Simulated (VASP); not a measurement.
A run of VASP 6.6.1 is set up as follows.

Contents of INCAR:

```
PREC = Accurate ; ENCUT = 500
EDIFF = 1E-7 ; ISMEAR = 0
SIGMA = 0.1 ; LREAL = False
LASPH = True ; NELM = 200
ALGO = Normal ; ISIF = 3
LWAVE = False ; LCHARG = False
GGA = PE ; IBRION = 2
NSW = 100 ; EDIFFG = -0.01
GGA_COMPAT = False ; NELMIN = 4
LMAXMIX = 6
```

The input KPOINTS:

```
regular mesh
0
Gamma
  6 6 10
```

Contents of POSCAR:

```
PrAl3Mo2
1.0
    5.9147326500      0.0000000000      0.0000000000
   -2.9573663200      5.1223087300      0.0000000000
    0.0000000000      0.0000000000      3.8578615300
Pr Al Mo
1 3 2
Direct
    0.0000000000      0.0000000000      0.0000000000
    0.5000000000      0.5000000000      0.5000000000
    0.5000000000      0.0000000000      0.5000000000
    0.0000000000      0.5000000000      0.5000000000
    0.6666666700      0.3333333300      0.0000000000
    0.3333333300      0.6666666700      0.0000000000
```

Potentials or basis: VASP PAW PBE potentials, release 64 (Pr_3, Al, Mo_sv), 4f in core.

The run is started by

```bash
$ cat potpaw_PBE.64/Pr_3/POTCAR potpaw_PBE.64/Al/POTCAR potpaw_PBE.64/Mo_sv/POTCAR > POTCAR
$ mpirun -np 1 vasp_std > vasp.out
```

(1) What does it give for the space group after relaxing (to 0.1 Å)?

(2) What does it give for the relaxed volume?

(3) Predict the relaxed cell.

(4) Estimate the band gap on the k mesh.

Results:

(1) P6/mmm (No. 191).

(2) 19.18 Å³/atom.

(3) a = 5.534 Å, b = 5.534 Å, c = 4.339 Å, α = 90.00°, β = 90.00°, γ = 120.00°.

(4) zero (bands 24 and 25 overlap by 0.75 eV).

Caveat: spin-orbit coupling is left out, which moves the levels of the heavy elements; the 4f electrons are frozen in the core, so they carry no moment and show no levels.

Time and hardware: the PBE cell relaxation behind this (6 atoms in its input) needed 16 min on one MPI rank of Intel Xeon Platinum 8559C (Emerald Rapids). The host was shared with other jobs, which can slow a run.
